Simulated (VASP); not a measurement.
## C: relaxation of cell and atoms with PBEsol

The system is C.

```
C
1.0
     0.00000    1.78340    1.78340
     1.78340    0.00000    1.78340
     1.78340    1.78340    0.00000
C
2
Cartesian
  0.0000 0.0000 0.0000
  0.8917 0.8917 0.8917
```

```yaml
Program: VASP 6.6.1
Task: relaxation of cell and atoms
Functional: PBEsol
Potentials_or_basis: VASP PAW PBE potentials, release 64 (C)
Cutoff: 600 eV
k_mesh: 13 × 13 × 13
Occupations: fermi-dirac, width 0.01 eV
Spin: no spin polarisation
Dipole_correction: no
Further_INCAR_settings: ALGO = Normal; EDIFF = 1e-07; IBRION = 2; EDIFFG = -0.01; NSW = 80; ISIF = 3
```

```json
{
  "Relaxed volume": "5.62 Å³/atom",
  "Relaxed cell": "a = 2.514 Å, b = 2.514 Å, c = 2.514 Å, α = 60.00°, β = 60.00°, γ = 60.00°",
  "Space group after relaxing (to 0.1 Å)": "Fd-3m (No. 227)",
  "Energy gained by relaxing": "0.8 meV/atom",
  "Ionic steps": "3",
  "Pressure after relaxing": "0.0 GPa",
  "Band gap on the k mesh": "4.03 eV (least direct gap 5.57 eV)"
}
```

The path:
| step | energy change (eV) | largest force (eV/Å) | pressure (GPa) | volume (Å³) |
| --- | --- | --- | --- | --- |
| 1 | 0.0000 | 0.0000 | -4.42 | 11.34 |
| 2 | 0.0010 | 0.0000 | 5.85 | 11.09 |
| 3 | -0.0016 | 0.0000 | -0.01 | 11.23 |

Final structure:
```xyz
2
Lattice="0.0000 1.7775 1.7775 1.7775 0.0000 1.7775 1.7775 1.7775 0.0000" Properties=species:S:1:pos:R:3 pbc="T T T"
C     0.0000    0.0000    0.0000
C     0.8887    0.8887    0.8887
```

Levels at points of the mesh, in eV from the valence-band top:
| k point | band 1 | band 2 | band 3 | band 4 | band 5 | band 6 | band 7 | band 8 |
| --- | --- | --- | --- | --- | --- | --- | --- | --- |
| (0.00, 0.00, 0.00) | -21.66 | 0.00 | 0.00 | 0.00 | 5.57 | 5.57 | 5.57 | 13.60 |

Wall time 10 s on 1 thread of Intel(R) Xeon(R) Platinum 8488C (Sapphire Rapids), on a shared host, peak memory 0.12 GiB.

Caveat: the PAW data sets were made with another functional, which shifts forces and pressure a little; an odd mesh through Γ misses points on the zone boundary, where band edges can lie. As with any semilocal functional, this PBEsol gap is likely too small.
